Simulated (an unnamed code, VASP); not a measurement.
## As: VASP and the unnamed code over several settings

```
As
1.0
     2.70368    0.00000    0.00000
     0.00000    2.70368    0.00000
     0.00000    0.00000    2.70368
As
1
Direct
  0.50000 0.50000 0.50000
```

Single points on this cell with VASP 6.6.1 and the unnamed code. Each row is one pair of runs. Alike in all rows: spin: off; smearing: fermi-dirac, width 0.05 eV.

| level | k mesh | VASP's potentials, cutoff | unnamed code's potentials, cutoff | gap on the k mesh at the Fermi level (eV), VASP | gap on the k mesh at the Fermi level (eV), the unnamed code |
| --- | --- | --- | --- | --- | --- |
| r2SCAN-based global hybrid | 6 × 6 × 6 | VASP PAW PBE potentials, release 64 (As_d), 440 eV | unnamed-code PAW, 500 eV | none | none |
| r2SCAN50 | 5 × 5 × 5 | VASP PAW PBE potentials, release 64 (As), 500 eV | unnamed-code PAW, 500 eV | none | none |
| HSE06 | 6 × 6 × 6 | VASP PAW PBE potentials, release 64 (As_d), 400 eV | unnamed-code PAW, 420 eV | none | none |
| B3LYP | 5 × 5 × 5 | VASP PAW PBE potentials, release 64 (As), 450 eV | unnamed-code PAW, 420 eV | none | none |
| r2SCAN0 | 5 × 5 × 5 | VASP PAW PBE potentials, release 64 (As), 500 eV | unnamed-code PAW, 500 eV | none | none |

VASP's potentials hold 5 valence electrons a cell and the unnamed code's 15 in some rows, so a difference there can come from the potentials and not from the codes.

A gap of «none» marks a metal or a gap that the smearing closes.

The k mesh is coarse, so the values compare programs but aren't converged.

Wall times: B3LYP single point in the unnamed code, 4.4 s on one NVIDIA H100 GPU, with 2 threads. The hosts were shared with other jobs. The unnamed code was a development build.
